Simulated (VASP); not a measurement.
# Bi (C2/m) in VASP: a series of runs, part 3 of 3

VASP 6.6.1. Earlier steps stand in the parts before.

**4. Single point, r2SCAN**

This run uses another cell than the first one, of 28.98 Å³/atom.

Contents of POSCAR:

```
Bi
1.0
    3.2456536570     -2.9413202267      0.0570854531
    3.2456536570      2.9413202267      0.0570854531
   -1.1215244416      0.0000000000      3.0161191612
Bi
2
Direct
    0.7497645844      0.7497645844      0.8464878440
    0.2502354156      0.2502354156      0.1535121560
```

Contents of INCAR.step1:

```
PREC = Accurate
ENCUT = 520
ISMEAR = -1
SIGMA = 0.05
LREAL = F
LASPH = T
NELM = 80
NBANDS = 22
GGA = PE
ALGO = Normal
EDIFF = 1E-4
LWAVE = T
LCHARG = F
```

Contents of INCAR.step2:

```
PREC = Accurate
ENCUT = 520
EDIFF = 1E-6
ISMEAR = -1
SIGMA = 0.05
LREAL = F
LASPH = T
NELM = 80
ALGO = Normal
ISIF = 2
LWAVE = F
LCHARG = F
METAGGA = R2SCAN
LMIXTAU = T
NBANDS = 22
ISTART = 1
```

Contents of KPOINTS:

```
regular mesh
0
Gamma
  6 6 9
```

Started as:

```console
$ cat potpaw_PBE.64/Bi_d/POTCAR > POTCAR
$ cp INCAR.step1 INCAR
$ mpirun -np 1 vasp_std > vasp.out
$ cp INCAR.step2 INCAR
$ mpirun -np 1 vasp_std > vasp.out
```

Run time: 4 min. Hardware: 1 thread of AMD EPYC 9R45 (Zen 5), shared host; peak memory 0.21 GiB.

It converged, with:

```
Free energy            : -116.5756 eV
Pressure               : 10.0 GPa
Largest force          : 0.004 eV/Å
Band gap on the k mesh : zero (bands 15 and 16 overlap by 5.87 eV)
```

Forces in eV/Å, atoms in the order of the input:
```
Bi  -0.004  0.000 -0.002
Bi   0.004  0.000  0.002
```

Levels at points of the mesh, in eV from the Fermi level:
| k point | band 11 | band 12 | band 13 | band 14 | band 15 | band 16 | band 17 | band 18 | band 19 | band 20 |
| --- | --- | --- | --- | --- | --- | --- | --- | --- | --- | --- |
| (0.00, 0.00, 0.00) | -14.97 | -9.25 | -4.02 | -3.60 | 2.82 | 3.61 | 4.40 | 4.70 | 5.04 | 8.49 |
| (0.50, 0.00, 0.00) | -12.98 | -12.83 | -1.34 | -1.09 | -0.81 | -0.76 | 3.60 | 5.57 | 8.27 | 9.57 |
| (0.50, 0.50, 0.00) | -12.36 | -11.89 | -6.29 | -6.29 | 3.45 | 4.62 | 6.61 | 7.21 | 9.76 | 11.07 |

Caveat: the cell stands under pressure; the PAW data sets were made with another functional, which shifts forces and pressure a little; spin-orbit coupling is left out, which moves the levels of the heavy elements.

**5. Single point, r2SCAN**

This run uses another cell than the first one, of 30.90 Å³/atom.

Contents of POSCAR:

```
Bi
1.0
    3.4116660756     -2.9881300882     -0.0206442111
    3.4116660756      2.9881300882     -0.0206442111
   -1.2508686241      0.0000000000      3.0386289632
Bi
2
Direct
    0.7531544550      0.7531544550      0.8419663125
    0.2468455450      0.2468455450      0.1580336875
```

Contents of INCAR.step1:

```
PREC = Accurate ; ENCUT = 520
ISMEAR = -1 ; SIGMA = 0.05
LREAL = F ; LASPH = T
NELM = 100 ; NBANDS = 22
GGA = PE ; ALGO = Normal
EDIFF = 1E-4 ; LWAVE = T
LCHARG = F
```

Contents of INCAR.step2:

```
PREC = Accurate ; ENCUT = 520
EDIFF = 1E-6 ; ISMEAR = -1
SIGMA = 0.05 ; LREAL = F
LASPH = T ; NELM = 100
ALGO = Normal ; ISIF = 2
LWAVE = F ; LCHARG = F
METAGGA = R2SCAN ; LMIXTAU = T
NBANDS = 22 ; ISTART = 1
```

KPOINTS is that of step 4.

Started as:

```console
$ cat potpaw_PBE.64/Bi_d/POTCAR > POTCAR
$ cp INCAR.step1 INCAR
$ mpirun -np 1 vasp_std > vasp.out
$ cp INCAR.step2 INCAR
$ mpirun -np 1 vasp_std > vasp.out
```

Wall time 3.8 min (1 thread of AMD EPYC 9R45 (Zen 5), shared host); peak memory 0.21 GiB.

It converged, with:

```
Free energy            : -116.7549 eV
Pressure               : 5.0 GPa
Largest force          : 0.003 eV/Å
Band gap on the k mesh : zero (bands 15 and 16 overlap by 5.17 eV)
```

Forces on the atoms (eV/Å):
```
Bi   0.003  0.000 -0.001
Bi  -0.003  0.000  0.001
```

Levels at points of the mesh, in eV from the Fermi level:
| k point | band 12 | band 13 | band 14 | band 15 | band 16 | band 17 | band 18 | band 19 |
| --- | --- | --- | --- | --- | --- | --- | --- | --- |
| (0.00, 0.00, 0.00) | -9.31 | -3.77 | -3.29 | 2.95 | 3.31 | 4.39 | 4.53 | 4.80 |
| (0.50, 0.00, 0.00) | -12.42 | -1.39 | -0.96 | -0.81 | -0.65 | 3.70 | 4.85 | 8.24 |
| (0.50, 0.50, 0.00) | -11.64 | -5.82 | -5.82 | 2.96 | 4.49 | 6.08 | 6.79 | 9.65 |

Caveat: the cell stands under pressure; the PAW data sets were made with another functional, which shifts forces and pressure a little; spin-orbit coupling is left out, which moves the levels of the heavy elements.

**6. Single point, r2SCAN**

This run uses another cell than the first one, of 32.42 Å³/atom.

Contents of POSCAR:

```
Bi
1.0
    3.4344444971     -3.0534625965      0.0014193739
    3.4344444971      3.0534625965      0.0014193739
   -1.2394055919      0.0000000000      3.0906621595
Bi
2
Direct
    0.7561721318      0.7561721318      0.8563638904
    0.2438278682      0.2438278682      0.1436361096
```

Contents of INCAR.step1:

```
ALGO = Normal
EDIFF = 1E-4
ENCUT = 520
GGA = PE
ISMEAR = -1
LASPH = True
LCHARG = False
LREAL = False
LWAVE = True
NBANDS = 22
NELM = 60
PREC = Accurate
SIGMA = 0.05
```

Contents of INCAR.step2:

```
ALGO = Normal
EDIFF = 1E-7
ENCUT = 520
ISIF = 2
ISMEAR = -1
ISTART = 1
LASPH = True
LCHARG = False
LMIXTAU = True
LREAL = False
LWAVE = False
METAGGA = R2SCAN
NBANDS = 22
NELM = 60
PREC = Accurate
SIGMA = 0.05
```

Contents of KPOINTS:

```
k-points
0
Gamma
  6 6 9
```

Potentials or basis: VASP PAW PBE potentials, release 64 (Bi_d).

Started as:

```console
$ cat potpaw_PBE.64/Bi_d/POTCAR > POTCAR
$ cp INCAR.step1 INCAR
$ mpirun -np 1 vasp_std > vasp.out
$ cp INCAR.step2 INCAR
$ mpirun -np 1 vasp_std > vasp.out
```

OUTCAR:

```text
EDIFF = 1E-7
   ENCUT = 520
   ISIF = 2
   ISMEAR = -1
   ISTART = 1
   LASPH = True
   LREAL = False
   METAGGA = R2SCAN
   NELM = 60
   PREC = Accurate

 ion  position               nearest neighbor table
   1  0.756  0.756  0.856-   2 3.12   2 3.21   2 3.21   2 3.44   2 3.85   2 3.85
   2  0.244  0.244  0.144-   1 3.12   1 3.21   1 3.21   1 3.44   1 3.85   1 3.85

  LATTYP: Found a base centered monoclinic cell.
 ALAT       =     6.8688895808
 B/A-ratio  =     0.8890702232
 C/A-ratio  =     0.4847818113
 COS(beta)  =    -0.3718200112
[... 791 lines left out ...]

  FORCE on cell =-STRESS in cart. coord.  units (eV):
  Direction    XX          YY          ZZ          XY          YZ          ZX
  --------------------------------------------------------------------------------------
  -------------------------------------------------------------------------------------
  Total        0.7939379      0.7865763      0.7858612      0.0000000      0.0000000     -0.0163387
  in kB       19.6197967     19.4378771     19.4202056      0.0000000      0.0000000     -0.4037626
  external PRESSURE =      19.4926265 kB  Pullay stress =       0.0000000 kB

 VOLUME and BASIS-vectors are now :
 -----------------------------------------------------------------------------
  energy-cutoff  :      520.00
  volume of cell :       64.83
      direct lattice vectors                 reciprocal lattice vectors
     3.434444497 -3.053462597  0.001419374     0.145559827 -0.163748526  0.058371849
     3.434444497  3.053462597  0.001419374     0.145559827  0.163748526  0.058371849
    -1.239405592  0.000000000  3.090662159    -0.000133696  0.000000000  0.323501646

 POSITION                                       TOTAL-FORCE (eV/Angst)
 -----------------------------------------------------------------------------------
      4.13268      0.00000      2.64888        -0.006362      0.000000     -0.001755
      1.49680      0.00000      0.44462         0.006362      0.000000      0.001755
 -----------------------------------------------------------------------------------
    total drift:                                0.000000     -0.000000     -0.000000

  FREE ENERGIE OF THE ION-ELECTRON SYSTEM (eV)
  ---------------------------------------------------
  free  energy   TOTEN  =      -116.8194430851 eV

  energy  without entropy=     -116.8114968787  energy(sigma->0) =     -116.81546998
```

OUTCAR.step1:

```text
EDIFF = 1E-4
   ENCUT = 520
   GGA = PE
   ISMEAR = -1
   LASPH = True
[... 824 lines left out ...]
      4.13268      0.00000      2.64888        -0.097913      0.000000     -0.079918
      1.49680      0.00000      0.44462         0.097913      0.000000      0.079918
 -----------------------------------------------------------------------------------
    total drift:                                0.000000     -0.000000     -0.000000

  FREE ENERGIE OF THE ION-ELECTRON SYSTEM (eV)
  ---------------------------------------------------
  free  energy   TOTEN  =        -7.6640558191 eV

  energy  without entropy=       -7.6557542090  energy(sigma->0) =       -7.65990501
```

It took 4.4 min on 1 thread of AMD EPYC 9R45 (Zen 5), shared host; peak memory 0.23 GiB.

Results:

```yaml
Free_energy: -116.8194 eV
Pressure: 1.9 GPa
Largest_force: 0.007 eV/Å
Band_gap_on_the_k_mesh: zero (bands 15 and 16 overlap by 5.26 eV)
```

Forces on the atoms (eV/Å):
```
Bi  -0.006  0.000 -0.002
Bi   0.006  0.000  0.002
```

Levels at points of the mesh, in eV from the Fermi level:
| k point | band 13 | band 14 | band 15 | band 16 | band 17 | band 18 |
| --- | --- | --- | --- | --- | --- | --- |
| (0.00, 0.00, 0.00) | -3.52 | -3.12 | 3.00 | 3.27 | 4.34 | 4.35 |
| (0.50, 0.00, 0.00) | -1.41 | -0.92 | -0.67 | -0.60 | 3.53 | 4.88 |
| (0.50, 0.50, 0.00) | -5.49 | -5.45 | 3.17 | 4.20 | 5.78 | 6.35 |

Caveat: the PAW data sets were made with another functional, which shifts forces and pressure a little; spin-orbit coupling is left out, which moves the levels of the heavy elements.

**7. Summary**

| cell | gap on the mesh (eV) | pressure (GPa) |
| --- | --- | --- |
| a = 4.079, b = 4.079, c = 3.094 Å, angles 102.1, 102.1, 84.2°, 2 atoms, atomic positions A | none | 30.0 |
| a = 4.208, b = 4.208, c = 3.141 Å, angles 102.9, 102.9, 84.4°, 2 atoms, atomic positions B | none | 20.0 |
| a = 4.381, b = 4.381, c = 3.218 Å, angles 104.2, 104.2, 84.4°, 2 atoms, atomic positions C | none | 10.0 |
| a = 4.535, b = 4.535, c = 3.286 Å, angles 106.9, 106.9, 82.4°, 2 atoms, atomic positions D | none | 5.0 |
| a = 4.596, b = 4.596, c = 3.330 Å, angles 106.1, 106.1, 83.3°, 2 atoms, atomic positions E | none | 1.9 |

Alike in all rows: task single point; level r2SCAN; potentials or basis VASP PAW PBE potentials, release 64 (Bi_d); no spin polarisation; k mesh 6 × 6 × 9; cutoff (eV) 520; smearing fermi-dirac 0.05 eV.

Caveats: the PAW data sets were made with another functional, which shifts forces and pressure a little; spin-orbit coupling is left out, which moves the levels of the heavy elements; the cell stands under pressure (at least some runs).

Absolute energies hang on the potentials; compare differences alone.
